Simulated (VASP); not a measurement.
# YSe (P1) in VASP: single point with LDA

Aim: the single point of YSe with LDA.

Everything below comes from runs of VASP 6.6.1. Logs are shortened: lines on timing, memory, paths and dates and some standing lists are left out, and cuts for length are marked.

**1. The cell of the first run**

The typed cell holds 2 atoms: a = 4.061 Å, b = 3.918 Å, c = 3.954 Å, α = 59.26°, β = 60.04°, γ = 60.58°.

**2. Single point, LDA**

The input, INCAR:

```
ALGO = Normal ; EDIFF = 1E-6
ENCUT = 500 ; GGA_COMPAT = F
ISIF = 2 ; ISMEAR = -1
LASPH = T ; LCHARG = F
LREAL = F ; LWAVE = F
NBANDS = 16 ; NELM = 120
PREC = Accurate ; SIGMA = 0.1
```

The input, KPOINTS:

```
Automatic mesh
0
Gamma
  5 6 6
  0.5 0.5 0.5
```

The input, POSCAR:

```
YSe
1.0
   -0.0576140000      2.8891593800      2.8529337600
    2.7798158200      0.0344431800      2.7608765800
    2.7872136700      2.8045010400      0.0270443400
Y Se
1 1
Direct
    0.5125220000      0.4798950000      0.5101740000
    0.0219240000      0.9996360000      0.9845080000
```

Potentials or basis: VASP PAW LDA potentials, release 64 (Y_sv, Se).

Launch:

```
> cat potpaw_LDA.64/Y_sv/POTCAR potpaw_LDA.64/Se/POTCAR > POTCAR
> mpirun -np 1 vasp_std > vasp.out
```

OUTCAR:

```text
EDIFF = 1E-6
   ENCUT = 500
   ISIF = 2
   ISMEAR = -1
   LASPH = T
   LREAL = F
   NELM = 120
   PREC = Accurate

 ion  position               nearest neighbor table
   1  0.513  0.480  0.510-   2 2.71   2 2.79   2 2.80   2 2.83   2 2.87   2 2.87
   2  0.022  1.000  0.985-   1 2.71   1 2.79   1 2.80   1 2.83   1 2.87   1 2.87

  LATTYP: Found a triclinic cell.
 ALAT       =     3.9540507738
 B/A-ratio  =     0.9908915383
 C/A-ratio  =     1.0143315511
 COS(alpha) =     0.0065704621
 COS(beta)  =     0.4802001022
 COS(gamma) =     0.5111764699

  Lattice vectors:

 A1 = (   2.7872136700,   2.8045010400,   0.0270443400)
 A2 = (   2.7798158200,   0.0344431800,   2.7608765800)
 A3 = (   2.8448276700,  -0.0846583400,  -2.8258894200)

Analysis of symmetry for initial positions (statically):
=====================================================================
 Subroutine PRICEL returns:
 Original cell was already a primitive cell.

 Routine SETGRP: Setting up the symmetry group for a
 triclinic supercell.

 Subroutine GETGRP returns: Found  1 space group operations
 (whereof  1 operations were pure point group operations)
 out of a pool of  2 trial point group operations.

The static configuration has the point symmetry C_1 .

Analysis of symmetry for dynamics (positions and initial velocities):
=====================================================================
 Subroutine PRICEL returns:
 Original cell was already a primitive cell.

 Routine SETGRP: Setting up the symmetry group for a
 triclinic supercell.

 Subroutine GETGRP returns: Found  1 space group operations
 (whereof  1 operations were pure point group operations)
 out of a pool of  2 trial point group operations.

The dynamic configuration has the point symmetry C_1 .

 Subroutine INISYM returns: Found  1 space group operations
 (whereof  1 operations are pure point group operations),
 and found     1 'primitive' translations

----------------------------------------------------------------------------------------

                                     Primitive cell

  volume of cell :      44.4289

  direct lattice vectors                    reciprocal lattice vectors
    -0.057614000  2.889159380  2.852933760    -0.174254642  0.171509245  0.173310350
     2.779815820  0.034443180  2.760876580     0.178327900 -0.179011549  0.184885849
     2.787213670  2.804501040  0.027044340     0.177324681  0.182081652 -0.180812655

  length of vectors
     4.060762531  3.918035454  3.954050774     0.299694142  0.313095435  0.311915032

  position of ions in fractional coordinates (direct lattice)
     0.512522000  0.479895000  0.510174000
     0.021924000  0.999636000  0.984508000

  ion indices of the primitive-cell ions
   primitive index   ion index
                 1           1
                 2           2

----------------------------------------------------------------------------------------

 KPOINTS: Automatic mesh

Automatic generation of k-mesh.
 Grid dimensions read from file:
 generate k-points for:    5    6    6

 Generating k-lattice:

  Cartesian coordinates                     Fractional coordinates (reciprocal lattice)
    -0.034850928  0.034301849  0.034662070     0.200000000  0.000000000  0.000000000
     0.029721317 -0.029835258  0.030814308    -0.000000000  0.166666667 -0.000000000
     0.029554114  0.030346942 -0.030135443     0.000000000 -0.000000000  0.166666667

  Length of vectors
     0.059938828  0.052182573  0.051985839

  Shift w.r.t. Gamma in fractional coordinates (k-lattice)
     0.500000000  0.500000000  0.500000000

 Subroutine IBZKPT returns following result:
 ===========================================

 Found     90 irreducible k-points:

 Following reciprocal coordinates:
            Coordinates               Weight
  0.100000  0.083333  0.083333      2.000000
  0.300000  0.083333  0.083333      2.000000
  0.500000  0.083333  0.083333      2.000000
 -0.300000  0.083333  0.083333      2.000000
 -0.100000  0.083333  0.083333      2.000000
  0.100000  0.250000  0.083333      2.000000
[... 16 lines left out ...]
  0.500000 -0.250000  0.083333      2.000000
 -0.300000 -0.250000  0.083333      2.000000
 [... further k-points ...]
   k-points           NKPTS =     90   k-points in BZ     NKDIM =     90   number of bands    NBANDS=     16
   number of dos      NEDOS =    301   number of ions     NIONS =      2
   total plane-waves  NPLWV =  27000
   dimension x,y,z NGX =    30 NGY =   30 NGZ =   30
   dimension x,y,z NGXF=    60 NGYF=   60 NGZF=   60
   ions per type =               1   1
   NGX,Y,Z   is equivalent  to a cutoff of  12.28, 12.73, 12.61 a.u.
   NGXF,Y,Z  is equivalent  to a cutoff of  24.56, 25.46, 25.23 a.u.
 SYSTEM =  unknown system
   PREC   = accura    normal or accurate (medium, high low for compatibility)
   ISTART =      0    job   : 0-new  1-cont  2-samecut
   ICHARG =      2    charge: 1-file 2-atom 10-const
   ISPIN  =      1    spin polarized calculation?
   LNONCOLLINEAR =      F non collinear calculations
   LSORBIT =      F    spin-orbit coupling
   LASPH  =      T    aspherical Exc in radial PAW
   ENCUT  =  500.0 eV  36.75 Ry    6.06 a.u.   7.40  7.14  7.21*2*pi/ulx,y,z
   NELM   =    120;   NELMIN=  2; NELMDL= -5     # of ELM steps
   EDIFF  = 0.1E-05   stopping-criterion for ELM
   LREAL  =      F    real-space projection
   EDIFFG = 0.1E-04   stopping-criterion for IOM
   NSW    =      0    number of steps for IOM
   IBRION =     -1    ionic relax: 0-MD 1-quasi-New 2-CG
   NFREE  =      0    steps in history (QN), initial steepest desc. (CG)
   ISIF   =      2    stress and relaxation
   ISYM   =      2    0-nonsym 1-usesym 2-fastsym
   POTIM  = 0.5000    time-step for ionic-motion
   TEBEG  =    0.0;   TEEND  =   0.0 temperature during run
   PSTRESS=    0.0 pullay stress
   NELECT =      17.0000    total number of electrons
   NUPDOWN=      -1.0000    fix difference up-down
   EMIN   =  10.00;   EMAX   =-10.00  energy-range for DOS
   EFERMI =   0.00;   METHOD = LEGACY
   ISMEAR =    -1;   SIGMA  =   0.10  broadening in eV -4-tet -1-fermi 0-gaus
   EFERMI_NEDOS =   21; number of points for ismear=-14 and -15
   IALGO  =     38    algorithm
   IMIX   =      4    mixing-type and parameters
     AMIX     =   0.40;   BMIX     =  1.00
     AMIX_MAG =   1.60;   BMIX_MAG =  1.00
  volume/ion in A,a.u.               =      22.21       149.91
  Fermi-wavevector in a.u.,A,eV,Ry     =   1.188509  2.245956 19.218959  1.412554
  Thomas-Fermi vector in A             =   2.324637
   LORBIT       =      0    0 simple, 1 ext, 2 COOP (PROOUT), +10 PAW based schemes
   GGA     = CA    functional components
   LHFCALC =     F    Hartree Fock is set to
   AEXX    =    0.0000 exact exchange contribution
   IVDW    =     0    specifies the selected vdW correction
   LEPSILON=     F    determine dielectric tensor
   LRPA    =     F    only Hartree local field effects (RPA)
 non-spin polarized calculation
  energy-cutoff  :      500.00
  volume of cell :       44.43
 maximum number of plane-waves:      1139
 NGX is ok and might be reduce to    30
   NGX = 15   NGY = 15   NGZ = 15

 number of electron      17.0000000 magnetization

 Free energy of the ion-electron system (eV)
  ---------------------------------------------------
  ext. energy  EPLUGINS =         0.00000000
  ---------------------------------------------------
  free energy    TOTEN  =       -14.89171086 eV

  energy without entropy =      -14.85242136  energy(sigma->0) =      -14.87206611

 E-fermi :   6.3162     XC(G=0): -10.7103

 val. band max:        6.3155151643   @ k =   0.1000   0.0833   0.0833
 cond. band min:       6.3213887112   @ k =  -0.3000   0.0833   0.4167
 fundamental gap:      0.0058735469
 Fermi energy:         6.3161804169

 k-point     1 :       0.1000    0.0833    0.0833
  band No.  band energies     occupation
      1     -36.8258      2.00000
      2     -16.9767      2.00000
      3     -16.9382      2.00000
      4     -16.9176      2.00000
      5      -8.8728      2.00000
      6       2.7582      2.00000
[... 8 lines left out ...]
     15      12.9841      0.00000
     16      17.6333      0.00000

 k-point     2 :       0.3000    0.0833    0.0833
  band No.  band energies     occupation
      1     -36.8171      2.00000
      2     -17.1389      2.00000
      3     -16.9524      2.00000
      4     -16.9213      2.00000
      5      -8.3800      2.00000
      6       0.8253      2.00000
[... 8 lines left out ...]
     15      13.8964      0.00000
     16      14.7464      0.00000

 k-point     3 :       0.5000    0.0833    0.0833
  band No.  band energies     occupation
      1     -36.8077      2.00000
      2     -17.2990      2.00000
      3     -16.9570      2.00000
      4     -16.9362      2.00000
      5      -7.8121      2.00000
      6      -0.5106      2.00000
[... 8 lines left out ...]
     15      12.8491      0.00000
     16      13.4797      0.00000

 k-point     4 :      -0.3000    0.0833    0.0833
  band No.  band energies     occupation
      1     -36.8106      2.00000
      2     -17.2471      2.00000
      3     -16.9457      2.00000
      4     -16.9417      2.00000
      5      -8.0147      2.00000
      6      -0.0988      2.00000
[... 8 lines left out ...]
     15      13.7152      0.00000
     16      13.9865      0.00000
[... 324 lines left out ...]
 k-point    22 :       0.3000   -0.2500    0.0833
  band No.  band energies     occupation
      1     -36.8020      2.00000
      2     -17.1908      2.00000
      3     -17.0824      2.00000
      4     -16.9669      2.00000
      5      -7.9667      2.00000
      6       0.1539      2.00000
[... 8 lines left out ...]
     15      13.7503      0.00000
     16      14.0576      0.00000

 k-point    23 :       0.5000   -0.2500    0.0833
  band No.  band energies     occupation
      1     -36.7993      2.00000
      2     -17.1965      2.00000
      3     -17.0800      2.00000
      4     -16.9974      2.00000
      5      -8.0381      2.00000
      6       0.5858      2.00000
[... 8 lines left out ...]
     15      13.6311      0.00000
     16      14.6891      0.00000

 k-point    24 :      -0.3000   -0.2500    0.0833
  band No.  band energies     occupation
      1     -36.8049      2.00000
      2     -17.1680      2.00000
      3     -17.0157      2.00000
      4     -16.9934      2.00000
      5      -8.2189      2.00000
      6       0.4645      2.00000
[... 8 lines left out ...]
     15      13.8713      0.00000
     16      14.9984      0.00000

 [... further k-points ...]
[... 5 lines left out ...]
  --------------------------------------------------------------------------------------
  -------------------------------------------------------------------------------------
  Total        0.4238124      0.0145136      1.0103092      0.0930687     -0.1448092      0.1383198
  in kB       15.2833386      0.5233846     36.4333324      3.3562021     -5.2220477      4.9880292
  external PRESSURE =      17.4133519 kB  Pullay stress =       0.0000000 kB

 VOLUME and BASIS-vectors are now :
 -----------------------------------------------------------------------------
  energy-cutoff  :      500.00
  volume of cell :       44.43
      direct lattice vectors                 reciprocal lattice vectors
    -0.057614000  2.889159380  2.852933760    -0.174254642  0.171509245  0.173310350
     2.779815820  0.034443180  2.760876580     0.178327900 -0.179011549  0.184885849
     2.787213670  2.804501040  0.027044340     0.177324681  0.182081652 -0.180812655

 POSITION                                       TOTAL-FORCE (eV/Angst)
 -----------------------------------------------------------------------------------
      2.72646      2.92807      2.80092        -0.131535     -0.301745      0.677193
      5.52157      2.85883      2.84904         0.131535      0.301745     -0.677193
 -----------------------------------------------------------------------------------
    total drift:                               -0.000064     -0.000001     -0.000040

  FREE ENERGIE OF THE ION-ELECTRON SYSTEM (eV)
  ---------------------------------------------------
  free  energy   TOTEN  =       -14.8917108632 eV

  energy  without entropy=      -14.8524213576  energy(sigma->0) =      -14.87206611
```

Run time: 56 s. Hardware: 1 thread of Intel Xeon 8481C, shared host; peak memory 0.21 GiB.

What came out:

```yaml
Free_energy: -14.8917 eV
Pressure: 1.7 GPa
Largest_force: 0.753 eV/Å
Band_gap_on_the_k_mesh: zero (an odd number of electrons rules out a gap without spin polarisation)
```

Forces in eV/Å, atoms in the order of the input:
```
Y   -0.132 -0.302  0.677
Se   0.132  0.302 -0.677
```

Levels at points of the mesh, in eV from the Fermi level:
```
           k point  band 6  band 7  band 8  band 9  band 10  band 11  band 12  band 13
(0.10, 0.08, 0.08)   -3.56   -3.23   -3.05   -0.34     0.00     0.16     1.00     1.21
```

Caveat: the k points lie up to 0.38 Å⁻¹ apart, too coarse for converged energies and pressures of a metal; an odd number of electrons without spin polarisation forces a metal; a magnetic or distorted state may lie lower.
